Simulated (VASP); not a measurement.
# Ag3SnSe (Pm-3m) in VASP: single point with PBE

Aim: the single point of Ag3SnSe with PBE.

All numbers are computed with VASP 6.6.1; they aren't measurements. Logs are shortened: lines on timing, memory, paths and dates and some standing lists are left out, and cuts for length are marked.

### Step 1. The cell of the first run

Symmetry: Pm-3m, No. 221, cubic system. Conventional cell: a = 4.873 Å, b = 4.873 Å, c = 4.873 Å, α = 90.00°, β = 90.00°, γ = 90.00°. Within 3.2 Å of Ag (site symmetry 4/mmm) lie 2 Sn at 2.44 Å. Sn (site symmetry m-3m) has 6 Ag at 2.44 Å within 3.2 Å. Within 4.5 Å of Se (site symmetry m-3m) lie 12 Ag at 3.45 Å and 8 Sn at 4.22 Å.

The cell was generated, and may not be a known phase.

### Step 2. Single point, PBE, collinear spin

INCAR reads:

```
SYSTEM = Ag3SnSe
PREC     = Accurate       ! precision mode
ENCUT    = 500            ! plane-wave cutoff, eV
EDIFF    = 1E-6           ! SCF threshold, eV
ISMEAR   = 0              ! smearing method
SIGMA    = 0.1            ! smearing width, eV
LREAL    = .FALSE.        ! projectors in reciprocal space
LASPH    = .TRUE.         ! aspherical terms in the spheres
NELM     = 200            ! most SCF steps
ALGO     = Normal         ! electronic algorithm
ISIF     = 2              ! what is computed and relaxed
LWAVE    = .FALSE.        ! write WAVECAR
LCHARG   = .FALSE.        ! write CHGCAR
ISPIN    = 2              ! spin polarisation
MAGMOM   = 1 1 1 0 0      ! initial moments
LORBIT   = 11             ! projections on sites
LMAXMIX  = 4              ! l up to which the mixer works
GGA      = PE             ! functional
NBANDS   = 38             ! bands
GGA_COMPAT= .FALSE.
```

KPOINTS reads:

```
Automatic mesh
0
G
  4 4 4
  0 0 0
```

POSCAR reads:

```
Ag3SnSe
1.0
    4.8727384900      0.0000000000      0.0000000000
    0.0000000000      4.8727384900      0.0000000000
    0.0000000000      0.0000000000      4.8727384900
Ag Sn Se
3 1 1
Direct
    0.5000000000      0.0000000000      0.0000000000
    0.0000000000      0.5000000000      0.0000000000
    0.0000000000      0.0000000000      0.5000000000
    0.0000000000      0.0000000000      0.0000000000
    0.5000000000      0.5000000000      0.5000000000
```

Potentials or basis: VASP PAW PBE potentials, release 64 (Ag, Sn_d, Se).

Command:

```sh
$ cat potpaw_PBE.64/Ag/POTCAR potpaw_PBE.64/Sn_d/POTCAR potpaw_PBE.64/Se/POTCAR > POTCAR
$ mpirun -np 1 vasp_std > vasp.out
```

OUTCAR:

```text
SYSTEM = Ag3SnSe
   PREC = Accurate
   ENCUT = 500
   EDIFF = 1E-6
   ISMEAR = 0
   LREAL = .FALSE.
   LASPH = .TRUE.
   NELM = 200
   ISIF = 2
   ISPIN = 2
   LORBIT = 11
   GGA = PE

 ion  position               nearest neighbor table
   1  0.500  0.000  0.000-   4 2.44   4 2.44   2 3.45   3 3.45   2 3.45   2 3.45   3 3.45   3 3.45
                             3 3.45   2 3.45
   2  0.000  0.500  0.000-   4 2.44   4 2.44   1 3.45   3 3.45   1 3.45   3 3.45   3 3.45   3 3.45
                             1 3.45   1 3.45
   3  0.000  0.000  0.500-   4 2.44   4 2.44   1 3.45   1 3.45   2 3.45   2 3.45   2 3.45   2 3.45
                             1 3.45   1 3.45
   4  0.000  0.000  0.000-   1 2.44   2 2.44   3 2.44   3 2.44   2 2.44   1 2.44
   5  0.500  0.500  0.500-

  LATTYP: Found a simple cubic cell.
 ALAT       =     4.8727384900

  Lattice vectors:

 A1 = (   4.8727384900,   0.0000000000,   0.0000000000)
 A2 = (   0.0000000000,   4.8727384900,   0.0000000000)
 A3 = (   0.0000000000,   0.0000000000,   4.8727384900)

Analysis of symmetry for initial positions (statically):
=====================================================================
 Subroutine PRICEL returns:
 Original cell was already a primitive cell.

 Routine SETGRP: Setting up the symmetry group for a
 simple cubic supercell.

 Subroutine GETGRP returns: Found 48 space group operations
 (whereof 48 operations were pure point group operations)
 out of a pool of 48 trial point group operations.

The static configuration has the point symmetry O_h .

Analysis of symmetry for dynamics (positions and initial velocities):
=====================================================================
 Subroutine PRICEL returns:
 Original cell was already a primitive cell.

 Routine SETGRP: Setting up the symmetry group for a
 simple cubic supercell.

 Subroutine GETGRP returns: Found 48 space group operations
 (whereof 48 operations were pure point group operations)
 out of a pool of 48 trial point group operations.

The dynamic configuration has the point symmetry O_h .

Analysis of structural, dynamic, and magnetic symmetry:
=====================================================================
 Subroutine PRICEL returns:
 Original cell was already a primitive cell.

 Routine SETGRP: Setting up the symmetry group for a
 simple cubic supercell.

 Subroutine GETGRP returns: Found 48 space group operations
 (whereof 48 operations were pure point group operations)
 out of a pool of 48 trial point group operations.

The overall configuration has the point symmetry O_h .

 Subroutine INISYM returns: Found 48 space group operations
 (whereof 48 operations are pure point group operations),
 and found     1 'primitive' translations

----------------------------------------------------------------------------------------

                                     Primitive cell

  volume of cell :     115.6963

  direct lattice vectors                    reciprocal lattice vectors
     4.872738490  0.000000000  0.000000000     0.205223408  0.000000000  0.000000000
     0.000000000  4.872738490  0.000000000     0.000000000  0.205223408  0.000000000
     0.000000000  0.000000000  4.872738490     0.000000000  0.000000000  0.205223408

  length of vectors
     4.872738490  4.872738490  4.872738490     0.205223408  0.205223408  0.205223408

  position of ions in fractional coordinates (direct lattice)
     0.500000000  0.000000000  0.000000000
     0.000000000  0.500000000  0.000000000
     0.000000000  0.000000000  0.500000000
     0.000000000  0.000000000  0.000000000
     0.500000000  0.500000000  0.500000000

  ion indices of the primitive-cell ions
   primitive index   ion index
                 1           1
                 2           2
                 3           3
                 4           4
                 5           5

----------------------------------------------------------------------------------------

 KPOINTS: Automatic mesh

Automatic generation of k-mesh.
 Grid dimensions read from file:
 generate k-points for:    4    4    4

[... 23 lines left out ...]
  0.250000  0.250000  0.000000     12.000000
  0.500000  0.250000  0.000000     12.000000
  0.500000  0.500000  0.000000      3.000000
  0.250000  0.250000  0.250000      8.000000
  0.500000  0.250000  0.250000     12.000000
  0.500000  0.500000  0.250000      6.000000
  0.500000  0.500000  0.500000      1.000000
   k-points           NKPTS =     10   k-points in BZ     NKDIM =     10   number of bands    NBANDS=     38
   number of dos      NEDOS =    301   number of ions     NIONS =      5
   total plane-waves  NPLWV =  46656
   dimension x,y,z NGX =    36 NGY =   36 NGZ =   36
   dimension x,y,z NGXF=    72 NGYF=   72 NGZF=   72
   ions per type =               3   1   1
   NGX,Y,Z   is equivalent  to a cutoff of  12.28, 12.28, 12.28 a.u.
   NGXF,Y,Z  is equivalent  to a cutoff of  24.56, 24.56, 24.56 a.u.
 SYSTEM =  Ag3SnSe
   PREC   = accura    normal or accurate (medium, high low for compatibility)
   ISTART =      0    job   : 0-new  1-cont  2-samecut
   ICHARG =      2    charge: 1-file 2-atom 10-const
   ISPIN  =      2    spin polarized calculation?
   LNONCOLLINEAR =      F non collinear calculations
   LSORBIT =      F    spin-orbit coupling
   LASPH  =      T    aspherical Exc in radial PAW
   ENCUT  =  500.0 eV  36.75 Ry    6.06 a.u.   8.88  8.88  8.88*2*pi/ulx,y,z
   NELM   =    200;   NELMIN=  2; NELMDL= -5     # of ELM steps
   EDIFF  = 0.1E-05   stopping-criterion for ELM
   LREAL  =      F    real-space projection
   EDIFFG = 0.1E-04   stopping-criterion for IOM
   NSW    =      0    number of steps for IOM
   IBRION =     -1    ionic relax: 0-MD 1-quasi-New 2-CG
   NFREE  =      0    steps in history (QN), initial steepest desc. (CG)
   ISIF   =      2    stress and relaxation
   ISYM   =      2    0-nonsym 1-usesym 2-fastsym
   POTIM  = 0.5000    time-step for ionic-motion
   TEBEG  =    0.0;   TEEND  =   0.0 temperature during run
   PSTRESS=    0.0 pullay stress
   NELECT =      53.0000    total number of electrons
   NUPDOWN=      -1.0000    fix difference up-down
   EMIN   =  10.00;   EMAX   =-10.00  energy-range for DOS
   EFERMI =   0.00;   METHOD = LEGACY
   ISMEAR =     0;   SIGMA  =   0.10  broadening in eV -4-tet -1-fermi 0-gaus
   EFERMI_NEDOS =   21; number of points for ismear=-14 and -15
   IALGO  =     38    algorithm
   IMIX   =      4    mixing-type and parameters
     AMIX     =   0.40;   BMIX     =  1.00
     AMIX_MAG =   1.60;   BMIX_MAG =  1.00
  volume/ion in A,a.u.               =      23.14       156.15
  Fermi-wavevector in a.u.,A,eV,Ry     =   1.262003  2.384840 21.669336  1.592651
  Thomas-Fermi vector in A             =   2.395433
   LORBIT       =     11    0 simple, 1 ext, 2 COOP (PROOUT), +10 PAW based schemes
   GGA     = PE    functional components
   LHFCALC =     F    Hartree Fock is set to
   AEXX    =    0.0000 exact exchange contribution
   IVDW    =     0    specifies the selected vdW correction
   LEPSILON=     F    determine dielectric tensor
   LRPA    =     F    only Hartree local field effects (RPA)
 spin polarized calculation
 Gauss-broadening in eV      SIGMA  =   0.10
  energy-cutoff  :      500.00
  volume of cell :      115.70
 maximum number of plane-waves:      3016
 NGX is ok and might be reduce to    36

 number of electron      52.9999984 magnetization       0.0031984

 Free energy of the ion-electron system (eV)
  ---------------------------------------------------
  ext. energy  EPLUGINS =         0.00000000
  ---------------------------------------------------
  free energy    TOTEN  =       -10.97917156 eV

  energy without entropy =      -10.95287512  energy(sigma->0) =      -10.96602334

 E-fermi :   5.5683     XC(G=0): -10.3226

 val. band max:        5.5366041667   @ k =   0.0000   0.0000   0.0000
 cond. band min:       5.6803373664   @ k =   0.2500   0.2500   0.2500
 fundamental gap:      0.1437331997
 Fermi energy:         5.5682847547

 spin component 1

 k-point     1 :       0.0000    0.0000    0.0000
  band No.  band energies     occupation
      1     -16.2280      1.00000
      2     -16.2280      1.00000
      3     -16.0002      1.00000
      4     -16.0002      1.00000
      5     -16.0002      1.00000
      6      -6.5510      1.00000
[... 399 lines left out ...]
     37      15.6326      0.00000
     38      16.0400      0.00000
 Fermi energy:         5.5682847547

 spin component 2

 k-point     1 :       0.0000    0.0000    0.0000
  band No.  band energies     occupation
      1     -16.2279      1.00000
      2     -16.2279      1.00000
      3     -16.0001      1.00000
      4     -16.0001      1.00000
      5     -16.0001      1.00000
      6      -6.5498      1.00000
[... 399 lines left out ...]
     37      15.6330      0.00000
     38      16.0403      0.00000

------------------------ aborting loop because EDIFF is reached ----------------------------------------

  FORCE on cell =-STRESS in cart. coord.  units (eV):
  Direction    XX          YY          ZZ          XY          YZ          ZX
  --------------------------------------------------------------------------------------
  -------------------------------------------------------------------------------------
  Total        9.9868158      9.9868158      9.9868158      0.0000000     -0.0000000      0.0000000
  in kB      138.2987669    138.2987669    138.2987669      0.0000000     -0.0000000      0.0000000
  external PRESSURE =     138.2987669 kB  Pullay stress =       0.0000000 kB

 VOLUME and BASIS-vectors are now :
 -----------------------------------------------------------------------------
  energy-cutoff  :      500.00
  volume of cell :      115.70
      direct lattice vectors                 reciprocal lattice vectors
     4.872738490  0.000000000  0.000000000     0.205223408  0.000000000  0.000000000
     0.000000000  4.872738490  0.000000000     0.000000000  0.205223408  0.000000000
     0.000000000  0.000000000  4.872738490     0.000000000  0.000000000  0.205223408

 POSITION                                       TOTAL-FORCE (eV/Angst)
 -----------------------------------------------------------------------------------
      2.43637      0.00000      0.00000         0.000000      0.000000      0.000000
      0.00000      2.43637      0.00000         0.000000      0.000000      0.000000
      0.00000      0.00000      2.43637         0.000000      0.000000      0.000000
      0.00000      0.00000      0.00000         0.000000      0.000000      0.000000
      2.43637      2.43637      2.43637         0.000000      0.000000      0.000000
 -----------------------------------------------------------------------------------
    total drift:                                0.000000      0.000000     -0.000000

  FREE ENERGIE OF THE ION-ELECTRON SYSTEM (eV)
  ---------------------------------------------------
  free  energy   TOTEN  =       -10.9791715565 eV

  energy  without entropy=      -10.9528751210  energy(sigma->0) =      -10.96602334

 total charge

# of ion       s       p       d       tot
------------------------------------------
    1        0.449   0.272   9.220   9.941
    2        0.449   0.272   9.220   9.941
    3        0.449   0.272   9.220   9.941
    4        1.209   1.520  10.087  12.817
    5        1.510   2.100   0.011   3.621
--------------------------------------------------
tot          4.065   4.437  37.758  46.260

 magnetization (x)

# of ion       s       p       d       tot
------------------------------------------
    1        0.000   0.000   0.000   0.000
    2        0.000   0.000   0.000   0.000
    3        0.000   0.000   0.000   0.000
    4        0.000   0.000   0.000   0.001
    5        0.000   0.001   0.000   0.001
--------------------------------------------------
tot          0.000   0.001   0.000   0.002
```

It took 70 s on 1 thread of Intel Xeon (Emerald Rapids), shared host; peak memory 0.27 GiB.

Results:

```
Free energy                                           : -10.9792 eV
Pressure                                              : 13.8 GPa
Net moment                                            : 0.00 μB per cell
Valence electrons inside the program's atomic spheres : Ag 9.94; Sn 12.82; Se 3.62
```

Caveat: the cell stands under pressure; spin-orbit coupling is left out, which moves the levels of the heavy elements.
